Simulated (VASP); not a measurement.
# Re (Pm-3m) in VASP: electric field gradients with PBE

Aim: the electric field gradients of Re with PBE.

Program: VASP 6.6.1. These are calculated values, not measurements. Logs are shortened: lines on timing, memory, paths and dates and some standing lists are left out, and cuts for length are marked.

## Step 1: The cell of the first run

Symmetry: Pm-3m, No. 221, cubic system. The conventional cell has a = 2.580 Å, b = 2.580 Å, c = 2.580 Å, α = 90.00°, β = 90.00°, γ = 90.00°. Within 3.4 Å of Re (site symmetry m-3m) lie 6 Re at 2.58 Å.

This isn't the form of Re at room conditions, which is hcp.

## Step 2: Electric field gradients, PBE, non-collinear spin, zero start, spin-orbit coupling

Input file INCAR:

```
SYSTEM = Re
PREC = Accurate
ENCUT = 520
EDIFF = 1E-8
ISMEAR = -1
SIGMA = 0.08
LREAL = .FALSE.
LASPH = .TRUE.
NELM = 150
ALGO = Normal
ISIF = 2
LWAVE = .FALSE.
LCHARG = .FALSE.
MAGMOM = 0 0 0
LORBIT = 11
LSORBIT = .TRUE.
GGA_COMPAT = .FALSE.
LORBMOM = .TRUE.
LMAXMIX = 4
GGA = PE
LEFG = .TRUE.
NBANDS = 18
```

Input file KPOINTS:

```
Automatic mesh
0
G
  12 12 12
  0 0 0
```

Input file POSCAR:

```
Re
1.0
    2.5803325610      0.0000000000      0.0000000000
    0.0000000000      2.5803325610      0.0000000000
    0.0000000000      0.0000000000      2.5803325610
Re
1
Direct
    0.0000000000      0.0000000000      0.0000000000
```

Potentials or basis: VASP PAW PBE potentials, release 64 (Re).

Command:

```bash
> cat potpaw_PBE.64/Re/POTCAR > POTCAR
> mpirun -np 1 vasp_ncl > vasp.out
```

OUTCAR:

```text
SYSTEM = Re
   PREC = Accurate
   ENCUT = 520
   EDIFF = 1E-8
   ISMEAR = -1
   LREAL = .FALSE.
   LASPH = .TRUE.
   NELM = 150
   ISIF = 2
   LORBIT = 11
   LSORBIT = .TRUE.
   GGA = PE

 ion  position               nearest neighbor table
   1  0.000  0.000  0.000-

  LATTYP: Found a simple cubic cell.
 ALAT       =     2.5803325610

  Lattice vectors:

 A1 = (   2.5803325610,   0.0000000000,   0.0000000000)
 A2 = (   0.0000000000,   2.5803325610,   0.0000000000)
 A3 = (   0.0000000000,   0.0000000000,   2.5803325610)

Analysis of symmetry for initial positions (statically):
=====================================================================
 Subroutine PRICEL returns:
 Original cell was already a primitive cell.

 Routine SETGRP: Setting up the symmetry group for a
 simple cubic supercell.

 Subroutine GETGRP returns: Found 48 space group operations
 (whereof 48 operations were pure point group operations)
 out of a pool of 48 trial point group operations.

The static configuration has the point symmetry O_h .

Analysis of symmetry for dynamics (positions and initial velocities):
=====================================================================
 Subroutine PRICEL returns:
 Original cell was already a primitive cell.

 Routine SETGRP: Setting up the symmetry group for a
 simple cubic supercell.

 Subroutine GETGRP returns: Found 48 space group operations
 (whereof 48 operations were pure point group operations)
 out of a pool of 48 trial point group operations.

The dynamic configuration has the point symmetry O_h .

Analysis of structural, dynamic, and magnetic symmetry:
=====================================================================
 Subroutine PRICEL returns:
 Original cell was already a primitive cell.

 Routine SETGRP: Setting up the symmetry group for a
 simple cubic supercell.

 Subroutine GETGRP returns: Found 48 space group operations
 (whereof 48 operations were pure point group operations)
 out of a pool of 48 trial point group operations.

The overall configuration has the point symmetry O_h .

 Subroutine INISYM returns: Found 48 space group operations
 (whereof 48 operations are pure point group operations),
 and found     1 'primitive' translations

----------------------------------------------------------------------------------------

                                     Primitive cell

  volume of cell :      17.1802

  direct lattice vectors                    reciprocal lattice vectors
     2.580332561  0.000000000  0.000000000     0.387546945  0.000000000  0.000000000
     0.000000000  2.580332561  0.000000000     0.000000000  0.387546945  0.000000000
     0.000000000  0.000000000  2.580332561     0.000000000  0.000000000  0.387546945

  length of vectors
     2.580332561  2.580332561  2.580332561     0.387546945  0.387546945  0.387546945

  position of ions in fractional coordinates (direct lattice)
     0.000000000  0.000000000  0.000000000

  ion indices of the primitive-cell ions
   primitive index   ion index
                 1           1

----------------------------------------------------------------------------------------

 KPOINTS: Automatic mesh

Automatic generation of k-mesh.
 Grid dimensions read from file:
 generate k-points for:   12   12   12

 Generating k-lattice:

  Cartesian coordinates                     Fractional coordinates (reciprocal lattice)
     0.032295579  0.000000000  0.000000000     0.083333333  0.000000000  0.000000000
     0.000000000  0.032295579  0.000000000     0.000000000  0.083333333  0.000000000
     0.000000000  0.000000000  0.032295579     0.000000000  0.000000000  0.083333333

[... 88 lines left out ...]
  volume of cell :       17.18
 maximum number of plane-waves:       960
 NGX is ok and might be reduce to    20
   NGX =  9   NGY =  9   NGZ =  9

 number of electron       7.0000000 magnetization       0.0000000      0.0000000      0.0000000

 number of electron       7.0000001 magnetization       0.0000000     -0.0000000     -0.0000000

 number of electron       7.0000001 magnetization      -0.0000000      0.0000000      0.0000000

 Free energy of the ion-electron system (eV)
  ---------------------------------------------------
  ext. energy  EPLUGINS =         0.00000000
  ---------------------------------------------------
  free energy    TOTEN  =       -11.39190669 eV

  energy without entropy =      -11.36994380  energy(sigma->0) =      -11.38092524

 E-fermi :   6.6157     XC(G=0): -12.7276

 val. band max:        6.6005050205   @ k =   0.2500   0.2500   0.2500
 cond. band min:       6.6644137870   @ k =   0.5000   0.1667   0.0000
 fundamental gap:      0.0639087665
 Fermi energy:         6.6156780771

 k-point     1 :       0.0000    0.0000    0.0000
  band No.  band energies     occupation
      1      -2.5508      1.00000
      2      -2.5508      1.00000
      3       1.2941      1.00000
      4       1.2941      1.00000
      5       1.2941      1.00000
      6       1.2941      1.00000
[... 481 lines left out ...]
      5       6.9876      0.00949
      6       6.9876      0.00949
[... 10 lines left out ...]
     17      23.5539      0.00000
     18      23.5539      0.00000

 [... further k-points ...]

------------------------ aborting loop because EDIFF is reached ----------------------------------------

  FORCE on cell =-STRESS in cart. coord.  units (eV):
  Direction    XX          YY          ZZ          XY          YZ          ZX
  --------------------------------------------------------------------------------------
  -------------------------------------------------------------------------------------
  Total       -0.0290784     -0.0290784     -0.0290784      0.0000000      0.0000000     -0.0000000
  in kB       -2.7117743     -2.7117743     -2.7117743      0.0000000      0.0000000     -0.0000000
  external PRESSURE =      -2.7117743 kB  Pullay stress =       0.0000000 kB

 VOLUME and BASIS-vectors are now :
 -----------------------------------------------------------------------------
  energy-cutoff  :      520.00
  volume of cell :       17.18
      direct lattice vectors                 reciprocal lattice vectors
     2.580332561  0.000000000  0.000000000     0.387546945  0.000000000  0.000000000
     0.000000000  2.580332561  0.000000000     0.000000000  0.387546945  0.000000000
     0.000000000  0.000000000  2.580332561     0.000000000  0.000000000  0.387546945

 POSITION                                       TOTAL-FORCE (eV/Angst)
 -----------------------------------------------------------------------------------
      0.00000      0.00000      0.00000         0.000000      0.000000      0.000000
 -----------------------------------------------------------------------------------
    total drift:                                0.000000      0.000000     -0.000000

  FREE ENERGIE OF THE ION-ELECTRON SYSTEM (eV)
  ---------------------------------------------------
  free  energy   TOTEN  =       -11.3919066861 eV

  energy  without entropy=      -11.3699437966  energy(sigma->0) =      -11.38092524

 Electric field gradients (V/A^2)
---------------------------------------------------------------------
 ion       V_xx      V_yy      V_zz      V_xy      V_xz      V_yz
---------------------------------------------------------------------
   1      -0.000     0.000     0.000    -0.000     0.000    -0.000
---------------------------------------------------------------------

 Electric field gradients after diagonalization (V/A^2)
 (convention: |V_zz| > |V_xx| > |V_yy|)
----------------------------------------------------------------------
 ion       V_xx      V_yy      V_zz     asymmetry (V_yy - V_xx)/ V_zz
----------------------------------------------------------------------
   1       0.000     0.000    -0.000       0.456
----------------------------------------------------------------------

           NMR quadrupolar parameters

 Cq : quadrupolar parameter    Cq=e*Q*V_zz/h
 eta: asymmetry parameters     (V_yy - V_xx)/ V_zz
 Q  : nuclear electric quadrupole moment in mb (millibarn)
----------------------------------------------------------------------
 ion       Cq(MHz)       eta       Q (mb)
----------------------------------------------------------------------
   1      -0.000       0.456       1.000
----------------------------------------------------------------------

 orbital moment (x)

 # of ion     p       d       tot
 ----------------------------------------
  1         0.000  -0.000  -0.000
 ----------------------------------------
            0.000  -0.000  -0.000

 orbital moment (y)

 # of ion     p       d       tot
 ----------------------------------------
  1         0.000   0.000   0.000
 ----------------------------------------
            0.000   0.000   0.000

 orbital moment (z)

 # of ion     p       d       tot
 ----------------------------------------
  1        -0.000   0.000  -0.000
 ----------------------------------------
           -0.000   0.000  -0.000

 Spin-Orbit-Coupling matrix elements

 Ion:    1  E_soc:     -0.6650811
 l=   1
     0.0000000    -0.0369994    -0.0369994
    -0.0369994     0.0000000    -0.0369994
    -0.0369994    -0.0369994     0.0000000
 l=   2
     0.0000000    -0.0126305     0.0000000    -0.0126305    -0.0612170
    -0.0126305     0.0000000    -0.0459127    -0.0126305    -0.0153042
     0.0000000    -0.0459127     0.0000000    -0.0459127     0.0000000
    -0.0126305    -0.0126305    -0.0459127     0.0000000    -0.0153042
    -0.0612170    -0.0153042     0.0000000    -0.0153042     0.0000000
 l=   3
     0.0000000     0.0000000     0.0000000     0.0000000     0.0000000     0.0000000     0.0000000
     0.0000000     0.0000000     0.0000000     0.0000000     0.0000000     0.0000000     0.0000000
     0.0000000     0.0000000     0.0000000     0.0000000     0.0000000     0.0000000     0.0000000
     0.0000000     0.0000000     0.0000000     0.0000000     0.0000000     0.0000000     0.0000000
     0.0000000     0.0000000     0.0000000     0.0000000     0.0000000     0.0000000     0.0000000
     0.0000000     0.0000000     0.0000000     0.0000000     0.0000000     0.0000000     0.0000000
     0.0000000     0.0000000     0.0000000     0.0000000     0.0000000     0.0000000     0.0000000

 total charge

# of ion       s       p       d       tot
------------------------------------------
    1        0.657   0.511   4.876   6.044

 magnetization (x)

# of ion       s       p       d       tot
------------------------------------------
    1       -0.000  -0.000  -0.000  -0.000

 magnetization (y)

# of ion       s       p       d       tot
------------------------------------------
    1        0.000   0.000  -0.000  -0.000

 magnetization (z)

# of ion       s       p       d       tot
------------------------------------------
    1        0.000  -0.000  -0.000  -0.000
```

Wall time 66 s (1 thread of Intel Xeon 8259CL, shared host); peak memory 0.18 GiB.

What came out:

```yaml
Free_energy: -11.3919 eV
Pressure: -0.3 GPa
Net_moment: 0.00 μB per cell
Largest_electric_field_gradient_by_atom: zero within the noise of the run
Valence_electrons_inside_the_program's_atomic_spheres: Re 6.04
```

Moments on the atoms (μB; x, y, z):
```
Re  0.00 0.00 0.00
```
